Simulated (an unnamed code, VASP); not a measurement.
# Two plane-wave programs on ScB2Sb3

```
Sc B Sb
1.0
     3.41976   -4.91904    0.00000
     3.41976    4.91904    0.00000
     0.00000    0.00000    3.48286
Sc B Sb
1 2 3
Direct
  0.50000 0.50000 0.00000
  0.25263 0.74737 0.00000
  0.74737 0.25263 0.00000
  0.00000 0.00000 0.00000
  0.50000 0.00000 0.50000
  0.00000 0.50000 0.50000
```

Change from the starting cell: species swapped into the NaH2Pd3 type (Cmmm, No. 65).

Alike in both runs: functional PBE; k mesh 4 × 4 × 6; occupations gaussian, width 0.1 eV; no spin polarisation.

The unnamed code relaxed the structure, and its values are those at the end. VASP's run is a single point on that final structure, the one shown.

|  | VASP | unnamed code |
| --- | --- | --- |
| version | VASP 6.6.1 | unnamed code |
| potentials or method | VASP PAW PBE potentials, release 64 (Sc_sv, B, Sb) | scalar-relativistic, plane waves, PAW |
| plane-wave cutoff (eV) | 520 | 420 |
| valence electrons in the cell | 32 | 62 |

|  | VASP | unnamed code | unnamed code less VASP |
| --- | --- | --- | --- |
| gap on the k mesh at the Fermi level (eV) | none | none | - |
| pressure (GPa) | 0.1 | 0.0 | -0.08 |

A gap of «none» marks a metal or a gap that the smearing closes. VASP's potentials hold 32 valence electrons a cell and the unnamed code's 62, so a difference there can come from the potentials and not from the codes.

Spin-orbit coupling is off throughout.

Run times:

|  | unnamed code | VASP |
| --- | --- | --- |
| wall time | 52 s | not given |
| run on | 1 thread | 1 core |
| processor | Intel Xeon at 2.7 GHz | virtual AMD Turin |
| launch command | `dft run input.yaml --threads 1 --pin off --max-ram 2560MiB --backend cpu --events-out ev --progress --plain --runs-dir out` | `mpirun -np 1 vasp_std > vasp.out` |

Each run was timed once on a shared host, so it is rough. The unnamed code's time covers its whole relaxation, of 8 steps. The unnamed code was a development build. These times show the scale of the cost.
